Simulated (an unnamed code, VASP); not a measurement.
## One calculation of H, two programs

INCAR

```
SYSTEM = H
  ALGO = Normal
  EDIFF = 1E-7
  ENCUT = 520
  GGA = PE
  ISIF = 2
  ISMEAR = 0
  ISPIN = 2
  LASPH = .True.
  LCHARG = .False.
  LORBIT = 11
  LREAL = .False.
  LWAVE = .False.
  MAGMOM = 1.05 1.05
  NBANDS = 12
  NELM = 150
  PREC = Accurate
  SIGMA = 0.05
```

File KPOINTS:

```
k-points
0
Gamma
  6 6 6
  0 0 0
```

POSCAR

```
H
1.0
    5.4326000000      0.0000000000      0.0000000000
   -2.7163000000      4.7047696086      0.0000000000
    0.0000000000      0.0000000000      4.2092000000
H
2
Direct
    0.3333333333      0.6666666667      0.2500000000
    0.6666666667      0.3333333333      0.7500000000
```

Input for the unnamed code:

```yaml
crystal:
  lattice:
    - [5.4326, 0.0, 0.0]
    - [-2.7163, 4.7047696086, 0.0]
    - [0.0, 0.0, 4.2092]
  atoms:
    - { symbol: H, position: [0.3333333333, 0.6666666667, 0.25], spin: 1.05 }
    - { symbol: H, position: [0.6666666667, 0.3333333333, 0.75], spin: 1.05 }
basis:
  ecutwfc: 520.0
kpoints:
  mp_grid: { grid: [6, 6, 6] }
hamiltonian:
  xc: pbe
scf:
  occupations: { method: gaussian, width: 0.05 }
output:
  forces: true
  stress: true
  eigenvalues: true
  populations: true
magnetization:
  spin_polarized: true
```

Alike in both runs: task single point; functional PBE; k mesh 6 × 6 × 6; occupations gaussian, width 0.05 eV; collinear spin.

```csv
,VASP,unnamed code
version,VASP 6.6.1,unnamed code
potentials or method,"VASP PAW PBE potentials, release 64 (H)","scalar-relativistic, plane waves, PAW"
plane-wave cutoff (eV),520,520
valence electrons in the cell,2,2
```

The unnamed code gave:

| Property | Result |
| --- | --- |
| gap on the k mesh at the Fermi level (eV) | 6.75 |
| least direct gap on the mesh (eV) | 7.24 |
| pressure (GPa) | 0.1 |
| net moment per atom (μB) | 1.00 |
| size of the moment on the site where the two differ most (μB) | 0.95 |

What did VASP give for the same quantities?

gap on the k mesh at the Fermi level (eV): 6.75; least direct gap on the mesh (eV): 7.24; pressure (GPa): 0.0; net moment per atom (μB): 1.00; size of the moment on the site where the two differ most (μB): 0.38.

Site moments also hang on the region over which each program counts them. The unnamed code's warnings: nearly empty spin channel levels not settled, published levels not confirmed.

Run times:

|  | unnamed code | VASP |
| --- | --- | --- |
| wall time | 16 s | not given |
| run on | 1 thread | 1 core |
| processor | Arm Neoverse V1 | Intel Xeon 6975P-C (Granite Rapids) |
| launch command | `dft run input.yaml --threads 1 --pin off --max-ram 2048MiB --backend cpu --events-out ev --progress --plain --runs-dir out` | `mpirun -np 1 vasp_std > vasp.out` |

Each time is that of a single run on a shared host, so it is rough. A time includes anything else that the run computed. The unnamed code was a development build. These times show the scale of the cost.
